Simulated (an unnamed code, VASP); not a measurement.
## MnGeF3: VASP beside the unnamed code

File INCAR:

```
ALGO = Normal
EDIFF = 1E-6
ENCUT = 520
GGA = PS
ISIF = 2
ISMEAR = -1
LASPH = T
LCHARG = F
LREAL = F
LWAVE = F
NBANDS = 59
NELM = 80
PREC = Accurate
SIGMA = 0.001
```

File KPOINTS:

```
k-points
0
Gamma
  4 4 4
```

The input POSCAR:

```
MnGeF3
1.0
    5.3607990000      0.0000000000      0.0000000000
   -2.6803990000      4.6425940000      0.0000000000
   -2.6803990000      1.5475310000      5.1041010000
Mn Ge F
2 2 6
Direct
    0.3638800000      0.6361200000      0.0916400000
    0.6361200000      0.3638800000      0.9083600000
    0.1568700000      0.8431300000      0.4706100000
    0.8431300000      0.1568700000      0.5293900000
    0.5599000000      0.7960000000      0.7221000000
    0.2040000000      0.0418000000      0.7221000000
    0.9582000000      0.4401000000      0.7221000000
    0.4401000000      0.2040000000      0.2779000000
    0.7960000000      0.9582000000      0.2779000000
    0.0418000000      0.5599000000      0.2779000000
```

Input for the unnamed code:

```yaml
crystal:
  lattice:
    - [5.360799, 0.0, 0.0]
    - [-2.680399, 4.642594, 0.0]
    - [-2.680399, 1.547531, 5.104101]
  atoms:
    - { symbol: Mn, position: [0.36388, 0.63612, 0.09164] }
    - { symbol: Mn, position: [0.63612, 0.36388, 0.90836] }
    - { symbol: Ge, position: [0.15687, 0.84313, 0.47061] }
    - { symbol: Ge, position: [0.84313, 0.15687, 0.52939] }
    - { symbol: F, position: [0.5599, 0.796, 0.7221] }
    - { symbol: F, position: [0.204, 0.0418, 0.7221] }
    - { symbol: F, position: [0.9582, 0.4401, 0.7221] }
    - { symbol: F, position: [0.4401, 0.204, 0.2779] }
    - { symbol: F, position: [0.796, 0.9582, 0.2779] }
    - { symbol: F, position: [0.0418, 0.5599, 0.2779] }
  symmetry: { tolerance: 0.0003 }
kpoints:
  mp_grid: { grid: [4, 4, 4], shift: [0, 0, 0] }
magnetization:
  spin_polarized: false
scf:
  occupations: { method: fermi_dirac, width: 0.001 }
hamiltonian:
  pseudopotentials: { kind: paw }
  xc: pbesol
basis:
  ecutwfc: 420
output:
  forces: true
  stress: true
  eigenvalues: true
```

Alike in both runs: task single point; functional PBEsol; k mesh 4 × 4 × 4; occupations fermi-dirac, width 0.001 eV; no spin polarisation.

|  | VASP | unnamed code |
| --- | --- | --- |
| version | VASP 6.6.1 | unnamed code |
| potentials or method | VASP PAW PBE potentials, release 64 (Mn_pv, Ge_d, F) | PAW plane waves |
| plane-wave cutoff (eV) | 520 | 420 |
| valence electrons in the cell | 96 | 100 |

VASP gave:

```
gap on the k mesh at the Fermi level (eV)                     : none
pressure (GPa)                                                : 15.5
traceless stress, the component that is largest in VASP (GPa) : -0.21
rms of the force components (eV/Å)                            : 1.291
```

Question: Estimate the unnamed code's values.

Answer: gap on the k mesh at the Fermi level (eV): none; pressure (GPa): 15.5; traceless stress, the component that is largest in VASP (GPa): -0.12; rms of the force components (eV/Å): 1.274.

VASP's potentials were made for PBE, not for PBEsol. Atom by atom the forces differ by 0.017 eV/Å (rms over components). A gap of «none» marks a metal or a gap that the smearing closes. VASP's potentials hold 96 valence electrons a cell and the unnamed code's 100, so a difference there can come from the potentials and not from the codes. The unnamed code's warnings: structure snapped to symmetry.
